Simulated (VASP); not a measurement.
The system is Sb3Au.

```
Sb Au
1.0
    -3.04000    3.04000    3.04000
     3.04000   -3.04000    3.04000
     3.04000    3.04000   -3.04000
Sb Au
3 1
Direct
  0.00000 0.50000 0.50000
  0.50000 0.00000 0.50000
  0.50000 0.50000 0.00000
  0.00000 0.00000 0.00000
```

- Program: VASP 6.6.1
- Task: relaxation of cell and atoms
- Functional: LDA
- Potentials or basis: VASP PAW LDA potentials, release 64 (Sb, Au)
- Cutoff: 500 eV
- k mesh: 5 × 5 × 5
- Occupations: fermi-dirac, width 0.1 eV
- Spin: no spin polarisation

At the start: pressure -7.4 GPa; volume 28.09 Å³/atom.

Question: How do energy, volume and symmetry change on relaxing?

Answer: Over 6 steps the energy falls by 84.2 meV/atom and the volume is 24.86 Å³/atom (-11.5 %); space group Im-3m (No. 229, to 0.1 Å) before and after.

The path:
| step | energy change (eV) | largest force (eV/Å) | pressure (GPa) | volume (Å³) |
| --- | --- | --- | --- | --- |
| 1 | 0.0000 | 0.0000 | -7.39 | 112.38 |
| 2 | -0.1968 | 0.0000 | 7.02 | 92.58 |
| 3 | -0.3368 | 0.0000 | -0.08 | 99.53 |
| 4 | -0.3367 | 0.0000 | 0.14 | 99.29 |
| 5 | -0.3368 | 0.0000 | -0.10 | 99.57 |
| 6 | -0.3368 | 0.0000 | -0.01 | 99.45 |

Final structure:
```
Sb Au
1.0
    -2.91865    2.91865    2.91865
     2.91865   -2.91865    2.91865
     2.91865    2.91865   -2.91865
Sb Au
3 1
Cartesian
  2.9187 0.0000 0.0000
  0.0000 2.9187 0.0000
  0.0000 0.0000 2.9187
  0.0000 0.0000 0.0000
```

Cost: the LDA cell relaxation behind this (4 atoms in its input) took 52 s (wall time) on one MPI rank of Intel Xeon 8481C. The command was `mpirun -np 1 vasp_std > vasp.out`. The host was shared, so the time is rough.
